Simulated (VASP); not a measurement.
Write the native input for VASP 6.6.1 that does the following.

```yaml
Task: single point
Functional: revPBE
Dispersion: D3(BJ)
Potentials_or_basis: VASP PAW PBE potentials, release 64 (V_sv, O)
Cutoff: 600 eV
k_mesh: 6 × 6 × 9
Occupations: fermi-dirac, width 0.05 eV
Spin: collinear spin, ferromagnetic start
Starting_moments: "[2.0, 2.0, 0.0, 0.0, 0.0, 0.0] μB"
Dipole_correction: no
Further_INCAR_settings: ALGO = Normal; EDIFF = 1e-06; NBANDS = 38
```

The structure of VO2 lies in POSCAR:

```
VO2
1.0
    4.5665141372      0.0000000000      0.0000000000
    0.0000000000      4.5665141372      0.0000000000
    0.0000000000      0.0000000000      3.0845131470
V O
2 4
Direct
    0.5000000000      0.5000000000      0.5000000000
    0.0000000000      0.0000000000      0.0000000000
    0.2003580000      0.7996420000      0.5000000000
    0.7996420000      0.2003580000      0.5000000000
    0.7003580000      0.7003580000      0.0000000000
    0.2996420000      0.2996420000      0.0000000000
```

These files were run (other wordings do the same):

INCAR

```
PREC = Accurate
ENCUT = 600
EDIFF = 1E-6
ISMEAR = -1
SIGMA = 0.05
LREAL = F
LASPH = T
NELM = 200
ALGO = Normal
ISIF = 2
LWAVE = F
LCHARG = F
ISPIN = 2
MAGMOM = 2 2 0 0 0 0
LORBIT = 11
LMAXMIX = 4
GGA = RE
IVDW = 12
NBANDS = 38
GGA_COMPAT = F
```

KPOINTS

```
regular mesh
0
Gamma
  6 6 9
```

Potentials or basis: VASP PAW PBE potentials, release 64 (V_sv, O).

Command:

```sh
$ cat potpaw_PBE.64/V_sv/POTCAR potpaw_PBE.64/O/POTCAR > POTCAR
$ mpirun -np 1 vasp_std > vasp.out
```

Results of the run:

```json
{
 "Pressure": "-18.7 GPa",
 "Largest force": "0.220 eV/Å",
 "Band gap on the k mesh": "zero (filled and empty bands overlap)",
 "Net moment": "2.00 μB per cell",
 "Site moments": "V +1.12; O -0.09 μB",
 "Valence electrons inside the program's atomic spheres": "V 11.31; O 5.01",
 "Dispersion energy per atom": "-0.430 eV"
}
```

Caveat: the stress differs along the axes, from -29 to -14 GPa; the PAW data sets were made with another functional, which shifts forces and pressure a little; semilocal functionals often make such compounds metallic where correlation or magnetic order opens a gap, which also shifts bond lengths.

Run time: 9 min on 1 thread of Oxide Virtual Turin-like Processor, with other jobs on the host, peak memory 0.32 GiB.
